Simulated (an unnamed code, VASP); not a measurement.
This is a calculation of La for VASP 6.6.1.

File POSCAR:

```
La
1.0
   -2.1238310710      2.1238310710      2.1238310710
    2.1238310710     -2.1238310710      2.1238310710
    2.1238310710      2.1238310710     -2.1238310710
La
1
Direct
    0.0000000000      0.0000000000      0.0000000000
```

INCAR.step1

```
SYSTEM = La
  PREC = Accurate
  ENCUT = 520
  EDIFF = 1E-5
  ISMEAR = 0
  SIGMA = 0.025
  LREAL = .FALSE.
  LASPH = .TRUE.
  NELM = 80
  ALGO = Normal
  ISIF = 2
  LWAVE = .TRUE.
  LCHARG = .FALSE.
  GGA = PE
  NBANDS = 12
```

INCAR.step2

```
SYSTEM = La
  PREC = Accurate
  ENCUT = 520
  EDIFF = 1E-6
  ISMEAR = 0
  SIGMA = 0.025
  LREAL = .FALSE.
  LASPH = .TRUE.
  NELM = 80
  ALGO = Normal
  ISIF = 2
  LWAVE = .FALSE.
  LCHARG = .FALSE.
  METAGGA = R2SCAN
  LHFCALC = .TRUE.
  AEXX = 0.5
  LMIXTAU = .TRUE.
  PRECFOCK = Normal
  ISTART = 1
  NBANDS = 12
```

File KPOINTS:

```
Automatic mesh
0
G
  6 6 6
  0 0 0
```

Potentials or basis: VASP PAW PBE potentials, release 64 (La).

Run with:

```sh
$ cat potpaw_PBE.64/La/POTCAR > POTCAR
$ cp INCAR.step1 INCAR
$ mpirun -np 1 vasp_std > vasp.out
$ cp INCAR.step2 INCAR
$ mpirun -np 1 vasp_std > vasp.out
```

Q: Set up the same calculation for the unnamed code. Potentials there: SSSP precision PAW.

A: As run (the cutoff follows the program's own potentials):

File input.yaml:

```yaml
crystal:
  lattice:
    - [-2.123831071, 2.123831071, 2.123831071]
    - [2.123831071, -2.123831071, 2.123831071]
    - [2.123831071, 2.123831071, -2.123831071]
  atoms:
    - { symbol: La, position: [0.0, 0.0, 0.0] }
hamiltonian:
  xc: r2scan50
  pseudopotentials: { kind: paw, accuracy: stringent }
kpoints:
  mp_grid: { grid: [6, 6, 6] }
scf:
  occupations: { method: gaussian, width: 0.025 }
output:
  forces: true
  stress: true
  eigenvalues: true
```

Potentials or basis: SSSP precision PAW.

The run is started by

```bash
$ dft run input.yaml --threads 1 --pin off --max-ram 2560MiB --backend cpu --events-out ev --progress --plain --runs-dir out
```

Both were run:

|  | VASP | unnamed code | unnamed code less VASP |
| --- | --- | --- | --- |
| gap on the k mesh at the Fermi level (eV) | none | none | - |
| pressure (GPa) | 2.0 | 2.4 | +0.33 |

VASP's potentials were made for PBE, not for r2SCAN50. A gap of «none» marks a metal or a gap that the smearing closes. With one functional, cell and mesh, what is left measures potentials, basis and numerics.

Neither program's run includes spin-orbit coupling. Noted on the unnamed code's run: the magnetic or orbital state may not be the lowest.

Cost of the runs:

|  | VASP | unnamed code |
| --- | --- | --- |
| wall time | not given | 31 s |
| run on | 1 core | 1 thread |
| processor | Intel Xeon 8259CL | AMD EPYC 9B45 (Zen 5) |
| launch command | `mpirun -np 1 vasp_std > vasp.out` | `dft run input.yaml --threads 1 --pin off --max-ram 2560MiB --backend cpu --events-out ev --progress --plain --runs-dir out` |

Each run was timed once on a host shared with other jobs, which can slow it. A run may also have computed things that aren't shown. The unnamed code was a development build.
